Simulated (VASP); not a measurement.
# P (P6_3/mmc) in VASP: notebook

P is run at these levels: PBE; tasks: relaxation of cell and atoms.

All numbers are computed with VASP 6.6.1; they aren't measurements. Logs are shortened: lines on timing, memory, paths and dates and some standing lists are left out, and cuts for length are marked.

### Step 1. The cell of the first run

It takes space group P6_3/mmc (No. 194, hexagonal). Conventional cell: a = 2.307 Å, b = 2.307 Å, c = 3.806 Å, α = 90.00°, β = 90.00°, γ = 120.00°. Within 3.0 Å of P (site symmetry -6m2) lie 12 P at 2.31 to 2.32 Å.

This isn't the form of P at room conditions, which is orthorhombic.

### Step 2. Relaxation of cell and atoms, PBE, target pressure 120 GPa, at which the enthalpy is minimised

Input file INCAR:

```
ALGO     = Normal         # electronic algorithm
EDIFF    = 1E-6           # SCF threshold, eV
EDIFFG   = -0.005         # ionic threshold
ENCUT    = 600            # plane-wave cutoff, eV
GGA      = PE             # functional
IBRION   = 2              # ionic algorithm
ISIF     = 3              # what is computed and relaxed
ISMEAR   = -1             # smearing method
LASPH    = T              # aspherical terms in the spheres
LCHARG   = F              # write CHGCAR
LREAL    = F              # projectors in reciprocal space
LWAVE    = F              # write WAVECAR
NELM     = 100            # most SCF steps
NSW      = 32             # ionic steps
PREC     = Accurate       # precision mode
PSTRESS  = 1200.0       
SIGMA    = 0.08           # smearing width, eV
```

Input file KPOINTS:

```
k-points
0
Gamma
  19 19 10
```

Input file POSCAR:

```
P
1.0
    2.3072931750      0.0000000000      0.0000000000
   -1.1536465875      1.9981745036      0.0000000000
    0.0000000000      0.0000000000      3.8056263458
P
2
Direct
    0.3333333333      0.6666666667      0.2500000000
    0.6666666667      0.3333333333      0.7500000000
```

Potentials or basis: VASP PAW PBE potentials, release 64 (P).

On the command line:

```console
$ cat potpaw_PBE.64/P/POTCAR > POTCAR
$ mpirun -np 1 vasp_std > vasp.out
```

OUTCAR:

```text
EDIFF = 1E-6
   EDIFFG = -0.005
   ENCUT = 600
   GGA = PE
   IBRION = 2
   ISIF = 3
   ISMEAR = -1
   LASPH = T
   LREAL = F
   NELM = 100
   NSW = 32
   PREC = Accurate
   PSTRESS = 1200.0

 ion  position               nearest neighbor table
   1  0.333  0.667  0.250-   2 2.32   2 2.32   2 2.32   2 2.32   2 2.32   2 2.32
   2  0.667  0.333  0.750-   1 2.32   1 2.32   1 2.32   1 2.32   1 2.32   1 2.32

  LATTYP: Found a hexagonal cell.
 ALAT       =     2.3072931750
 C/A-ratio  =     1.6493900242

  Lattice vectors:

 A1 = (   2.3072931750,   0.0000000000,   0.0000000000)
 A2 = (  -1.1536465875,   1.9981745036,   0.0000000000)
 A3 = (   0.0000000000,   0.0000000000,   3.8056263458)

Analysis of symmetry for initial positions (statically):
=====================================================================
 Subroutine PRICEL returns:
 Original cell was already a primitive cell.

 Routine SETGRP: Setting up the symmetry group for a
 hexagonal supercell.

 Subroutine GETGRP returns: Found 24 space group operations
 (whereof 12 operations were pure point group operations)
 out of a pool of 24 trial point group operations.

The static configuration has the point symmetry D_3d.
 The point group associated with its full space group is D_6h.

Analysis of symmetry for dynamics (positions and initial velocities):
=====================================================================
 Subroutine PRICEL returns:
 Original cell was already a primitive cell.

 Routine SETGRP: Setting up the symmetry group for a
 hexagonal supercell.

 Subroutine GETGRP returns: Found 24 space group operations
 (whereof 12 operations were pure point group operations)
 out of a pool of 24 trial point group operations.

The dynamic configuration has the point symmetry D_3d.
 The point group associated with its full space group is D_6h.

 Subroutine INISYM returns: Found 24 space group operations
 (whereof 12 operations are pure point group operations),
 and found     1 'primitive' translations

----------------------------------------------------------------------------------------

                                     Primitive cell

  volume of cell :      17.5454

  direct lattice vectors                    reciprocal lattice vectors
     2.307293175  0.000000000  0.000000000     0.433408295  0.250228396  0.000000000
    -1.153646587  1.998174504  0.000000000     0.000000000  0.500456791  0.000000000
     0.000000000  0.000000000  3.805626346     0.000000000  0.000000000  0.262768835

[... 93 lines left out ...]
   PSTRESS= 1200.0 pullay stress
   NELECT =      10.0000    total number of electrons
   NUPDOWN=      -1.0000    fix difference up-down
   EMIN   =  10.00;   EMAX   =-10.00  energy-range for DOS
   EFERMI =   0.00;   METHOD = LEGACY
   ISMEAR =    -1;   SIGMA  =   0.08  broadening in eV -4-tet -1-fermi 0-gaus
   EFERMI_NEDOS =   21; number of points for ismear=-14 and -15
   IALGO  =     38    algorithm
   IMIX   =      4    mixing-type and parameters
     AMIX     =   0.40;   BMIX     =  1.00
     AMIX_MAG =   1.60;   BMIX_MAG =  1.00
  volume/ion in A,a.u.               =       8.77        59.20
  Fermi-wavevector in a.u.,A,eV,Ry     =   1.357336  2.564993 25.066845  1.842361
  Thomas-Fermi vector in A             =   2.484263
   LORBIT       =      0    0 simple, 1 ext, 2 COOP (PROOUT), +10 PAW based schemes
   GGA     = PE    functional components
   LHFCALC =     F    Hartree Fock is set to
   AEXX    =    0.0000 exact exchange contribution
   IVDW    =     0    specifies the selected vdW correction
   LEPSILON=     F    determine dielectric tensor
   LRPA    =     F    only Hartree local field effects (RPA)
 conjugate gradient relaxation of ions
 non-spin polarized calculation
  energy-cutoff  :      600.00
  volume of cell :       17.55
 maximum number of plane-waves:       602
   NGX =  9   NGY =  9   NGZ = 15

--------------------------------------- Ionic step        1  -------------------------------------------

 number of electron      10.0000000 magnetization

 number of electron       9.9999998 magnetization

 Free energy of the ion-electron system (eV)
  ---------------------------------------------------
  ext. energy  EPLUGINS =         0.00000000
  ---------------------------------------------------
  free energy    TOTEN  =        -6.32428515 eV

  energy without entropy =       -6.31067381  energy(sigma->0) =       -6.31747948

------------------------ aborting loop because EDIFF is reached ----------------------------------------

  FORCE on cell =-STRESS in cart. coord.  units (eV):
  Direction    XX          YY          ZZ          XY          YZ          ZX
  --------------------------------------------------------------------------------------
  -------------------------------------------------------------------------------------
  Total       12.9507996     12.9507996     12.9551927     -0.0000000     -0.0000000      0.0000000
  in kB     1182.6189246   1182.6189247   1183.0200893     -0.0000000     -0.0000000      0.0000000
  external PRESSURE =     -17.2473538 kB  Pullay stress =    1200.0000000 kB
[... 63 lines left out ...]
--------------------------------------- Ionic step        3  -------------------------------------------

 number of electron       9.9999998 magnetization

 Free energy of the ion-electron system (eV)
  ---------------------------------------------------
  ext. energy  EPLUGINS =         0.00000000
  ---------------------------------------------------
  free energy    TOTEN  =        -6.27662322 eV

  energy without entropy =       -6.26305016  energy(sigma->0) =       -6.26983669

 E-fermi :  18.7471     XC(G=0): -13.8232

 val. band max:       18.7449808212   @ k =   0.2632   0.2632   0.0000
 cond. band min:      18.7698104009   @ k =   0.1579   0.0526   0.0000
 fundamental gap:      0.0248295797
 Fermi energy:        18.7470748321

 k-point     1 :       0.0000    0.0000    0.0000
  band No.  band energies     occupation
      1      -4.1378      2.00000
      2       5.4732      2.00000
      3       5.6474      2.00000
      4      27.2638      0.00000
      5      27.2638      0.00000
      6      28.8197      0.00000
      7      28.8197      0.00000
      8      30.5178      0.00000
      9      31.4939      0.00000
[... 265 lines left out ...]
 k-point    24 :       0.3158    0.1053    0.0000
  band No.  band energies     occupation
      1       0.9730      2.00000
      2       9.5563      2.00000
      3      10.4642      2.00000
      4      10.9958      2.00000
      5      17.0204      2.00000
      6      19.3776      0.00075
      7      19.4904      0.00018
      8      25.6003      0.00000
      9      27.0748      0.00000

 [... further k-points ...]
[... 5 lines left out ...]
  --------------------------------------------------------------------------------------
  -------------------------------------------------------------------------------------
  Total       13.0946663     13.0946663     13.0848775      0.0000000      0.0000000      0.0000000
  in kB     1200.1412362   1200.1412363   1199.2440744      0.0000000      0.0000000      0.0000000
  external PRESSURE =      -0.1578177 kB  Pullay stress =    1200.0000000 kB
[... 21 lines left out ...]
  energy  without entropy=       -6.2630501603  energy(sigma->0) =       -6.26983669

  enthalpy is  TOTEN    =         6.8165020927 eV   P V=       13.0931253114

 reached required accuracy - stopping structural energy minimisation
```

OSZICAR:

```text
N       E                     dE             d eps       ncg     rms          rms(c)
DAV:   1     0.275112027103E+02    0.27511E+02   -0.58380E+03  4328   0.116E+03
[... 16 lines left out ...]
       N       E                     dE             d eps       ncg     rms          rms(c)
DAV:   1    -0.627735284186E+01   -0.13407E+00   -0.35994E-02  5268   0.128E+00    0.365E-01
DAV:   2    -0.627687735782E+01    0.47548E-03   -0.35266E-04  4840   0.180E-01    0.194E-01
DAV:   3    -0.627662760971E+01    0.24975E-03   -0.29134E-04  4787   0.124E-01    0.244E-02
DAV:   4    -0.627662556548E+01    0.20442E-05   -0.99083E-07  5017   0.109E-02    0.126E-02
DAV:   5    -0.627662319318E+01    0.23723E-05   -0.48961E-07  2442   0.575E-03    0.104E-03
DAV:   6    -0.627662321869E+01   -0.25507E-07   -0.24084E-08  2297   0.174E-03
   3 F= 0.68165021E+01 E0= 0.68232886E+01  d E =-.351580E-03
```

It took 48 s on 1 thread of Oxide Virtual Turin-like, shared host; peak memory 0.12 GiB.

Results:

```
Free energy                                                : -6.2766 eV
Relaxed volume                                             : 8.74 Å³/atom
Relaxed cell                                               : a = 2.304 Å, b = 2.304 Å, c = 3.801 Å, α = 90.00°, β = 90.00°, γ = 120.00°
Space group after relaxing (to 0.1 Å)                      : P6_3/mmc (No. 194)
Energy change on relaxing (the run minimises the enthalpy) : +23.8 meV/atom
Ionic steps                                                : 3
Pressure after relaxing                                    : 120.0 GPa
Band gap on the k mesh                                     : zero (bands 5 and 6 overlap by 18.17 eV)
```

Stress tensor (GPa, compression positive):
```
120.01   0.00   0.00
  0.00 120.01   0.00
  0.00   0.00 119.92
```

The path:
| step | energy change (eV) | largest force (eV/Å) | pressure (GPa) | volume (Å³) |
| --- | --- | --- | --- | --- |
| 1 | 0.0000 | 0.0000 | 118.28 | 17.55 |
| 2 | 0.1810 | 0.0000 | 124.71 | 17.31 |
| 3 | 0.0477 | 0.0000 | 119.98 | 17.48 |

Final structure:
```
P
1.0
     2.30446    0.00000    0.00000
    -1.15223    1.99572    0.00000
     0.00000    0.00000    3.80106
P
2
Direct
  0.33333 0.66667 0.25000
  0.66667 0.33333 0.75000
```

Levels at points of the mesh, in eV from the Fermi level:
```tsv
k point	band 1	band 2	band 3	band 4	band 5	band 6	band 7	band 8	band 9
(0.00, 0.00, 0.00)	-22.88	-13.27	-13.10	8.52	8.52	10.07	10.07	11.77	12.75
(0.00, 0.00, 0.50)	-20.42	-20.42	-1.63	-1.63	10.50	10.50	10.50	10.50	12.30
```

Caveat: the cell is relaxed towards a set pressure, so the run minimises the enthalpy, not the energy.

### Step 3. Relaxation of cell and atoms, PBE, target pressure 120 GPa, at which the enthalpy is minimised

This run uses another cell than the first one, of 8.89 Å³/atom.

Input file INCAR:

```
SYSTEM = P
PREC = Accurate ; ENCUT = 600
EDIFF = 1E-6 ; ISMEAR = -1
SIGMA = 0.08 ; LREAL = .False.
LASPH = .True. ; NELM = 100
ALGO = Normal ; ISIF = 3
LWAVE = .False. ; LCHARG = .False.
GGA = PE ; IBRION = 2
NSW = 60 ; EDIFFG = -0.005
PSTRESS = 1200.0
```

Input file KPOINTS:

```
Automatic mesh
0
Gamma
  19 19 10
  0 0 0
```

Input file POSCAR:

```
P
1.0
    2.3312129651      0.0000000000      0.0000000000
   -1.1656064825      2.0188896494      0.0000000000
    0.0000000000      0.0000000000      3.7765650034
P
2
Direct
    0.3333333333      0.6666666667      0.2500000000
    0.6666666667      0.3333333333      0.7500000000
```

Potentials or basis: VASP PAW PBE potentials, release 64 (P).

On the command line:

```console
$ cat potpaw_PBE.64/P/POTCAR > POTCAR
$ mpirun -np 1 vasp_std > vasp.out
```

Run time: 2.6 min. Hardware: 1 thread of Oxide Virtual Turin-like, shared host; peak memory 0.13 GiB.

The run converged. Its results:

```yaml
Free_energy: -6.2759 eV
Relaxed_volume: 8.74 Å³/atom
Relaxed_cell: a = 2.305 Å, b = 2.305 Å, c = 3.800 Å, α = 90.00°, β = 90.00°, γ = 120.00°
Space_group_after_relaxing_to_0.1_Å: P6_3/mmc (No. 194)
Energy_change_on_relaxing_the_run_minimises_the_enthalpy: +105.1 meV/atom
Ionic_steps: 10
Pressure_after_relaxing: 120.0 GPa
Band_gap_on_the_k_mesh: zero (bands 5 and 6 overlap by 18.17 eV)
```

The path:
```tsv
step	energy change (eV)	largest force (eV/Å)	pressure (GPa)	volume (Å³)
1	0.0000	0.0000	112.32	17.77
2	0.8494	0.0000	142.90	16.70
3	0.2193	0.0000	120.15	17.47
4	0.2238	0.0000	120.28	17.47
5	0.2241	0.0000	120.35	17.46
6	0.2275	0.0000	120.71	17.46
7	0.2252	0.0000	120.51	17.46
8	0.2256	0.0000	120.55	17.46
9	0.1675	0.0000	118.50	17.54
10	0.2103	0.0000	119.99	17.48
```

Final structure:
```
CELL_PARAMETERS angstrom
2.30473 0.00000 0.00000
-1.15237 1.99596 0.00000
0.00000 0.00000 3.79991
ATOMIC_POSITIONS crystal
P 0.33333 0.66667 0.25000
P 0.66667 0.33333 0.75000
```

Levels at points of the mesh, in eV from the Fermi level:
```
           k point  band 3  band 4  band 5  band 6  band 7  band 8
(0.00, 0.00, 0.00)  -13.10    8.51    8.51   10.07   10.07   11.78
(0.00, 0.00, 0.50)   -1.62   -1.62   10.49   10.49   10.49   10.49
```

Caveat: the cell is relaxed towards a set pressure, so the run minimises the enthalpy, not the energy.

The gap in the log of VASP goes by the Fermi energy; the results here count the filled bands.